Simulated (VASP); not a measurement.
Set up this calculation in VASP 6.6.1, as the native input.

| Item | Value |
| --- | --- |
| Task | single point |
| Functional | PBE |
| Potentials or basis | VASP PAW PBE potentials, release 64 (Ca_sv, Ga_d, F_h) |
| Cutoff | 1350 eV |
| k mesh | 4 × 2 × 2 |
| Occupations | gaussian, width 0.1 eV |
| Spin | no spin polarisation |
| Dipole correction | no |
| Further INCAR settings | ALGO = Normal; EDIFF = 1e-06; NBANDS = 55 |

The structure of CaGaF3 lies in POSCAR:

```
CaGaF3
1.0
   -0.0008430203     -0.0073509267      5.2942745349
    6.4040612581     -0.0061885504     -0.0012884651
    0.0058922972      5.2309795631      0.0110591967
Ca Ga F
2 2 6
Direct
    0.4772819007      1.0000424929      0.0513136178
    0.5227566128      0.5000022513      0.5512351847
    1.0250811534      0.4999324476      0.1409888213
   -0.0250314621      0.0000206225      0.6404418569
   -0.3302164956      0.7845344196      0.7566769300
    0.3300627957      0.7154611546      0.2568326939
    0.1794528517      0.5000179586     -0.2052481578
    0.3300500527      0.2844779662      0.2568829189
   -0.3301266943      0.2155492939      0.7566650317
    0.8206892849     -0.0000386071      0.2942111026
```

These files were run (other wordings do the same):

INCAR

```
ALGO = Normal ; EDIFF = 1E-6
ENCUT = 1350 ; GGA = PE
GGA_COMPAT = F ; ISIF = 2
ISMEAR = 0 ; LASPH = T
LCHARG = T ; LELF = T
LREAL = F ; LVHAR = T
LWAVE = F ; NBANDS = 55
NELM = 120 ; PREC = Accurate
SIGMA = 0.1
```

KPOINTS

```
k-points
0
Gamma
  4 2 2
```

Potentials or basis: VASP PAW PBE potentials, release 64 (Ca_sv, Ga_d, F_h).

Command:

```console
$ cat potpaw_PBE.64/Ca_sv/POTCAR potpaw_PBE.64/Ga_d/POTCAR potpaw_PBE.64/F_h/POTCAR > POTCAR
$ mpirun -np 1 vasp_std > vasp.out
```

It gave:

* Pressure: 0.1 GPa
* Largest force: 0.076 eV/Å
* Band gap on the k mesh: 3.57 eV (least direct gap 3.82 eV)

Caveat: the k points lie up to 0.60 Å⁻¹ apart.

It took 14 min on 1 thread of Intel(R) Xeon(R) Platinum 8259CL CPU @ 2.50GHz (Skylake/Cascade Lake), with other jobs on the host, peak memory 0.91 GiB.
